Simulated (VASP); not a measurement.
Input of a VASP 6.6.1 run:

File INCAR:

```
PREC     = Accurate       # precision mode
ENCUT    = 500            # plane-wave cutoff, eV
EDIFF    = 1E-6           # SCF threshold, eV
ISMEAR   = -1             # smearing method
SIGMA    = 0.05           # smearing width, eV
LREAL    = F              # projectors in reciprocal space
LASPH    = T              # aspherical terms in the spheres
NELM     = 120            # most SCF steps
ALGO     = Normal         # electronic algorithm
ISIF     = 2              # what is computed and relaxed
LWAVE    = F              # write WAVECAR
LCHARG   = T              # write CHGCAR
GGA      = PE             # functional
LELF     = T              # ELF
LVHAR    = T            
NBANDS   = 12             # bands
GGA_COMPAT= F
```

File KPOINTS:

```
regular mesh
0
Gamma
  9 9 9
```

Contents of POSCAR:

```
Nb
1.0
   -1.6972290000      1.6972290000      1.6639500000
    1.6972290000     -1.6972290000      1.6639500000
    1.6972290000      1.6972290000     -1.6639500000
Nb
1
Direct
    0.0000000000      0.0000000000      0.0000000000
```

Potentials or basis: VASP PAW PBE potentials, release 64 (Nb_sv).

The run is started by

```bash
$ cat potpaw_PBE.64/Nb_sv/POTCAR > POTCAR
$ mpirun -np 1 vasp_std > vasp.out
```

Q: Predict the pressure.

A: -9.1 GPa.

Q: Predict the band gap on the k mesh.

A: Zero (an odd number of electrons rules out a gap without spin polarisation).

Stress tensor (GPa, compression positive):
```
-9.95  0.00  0.00
 0.00 -9.95  0.00
 0.00  0.00 -7.41
```

Caveat: the cell stands under tension.

The PBE single point behind this took 15 s of wall time on one MPI rank of Intel Xeon 8259CL. The host was shared, so the time is rough.
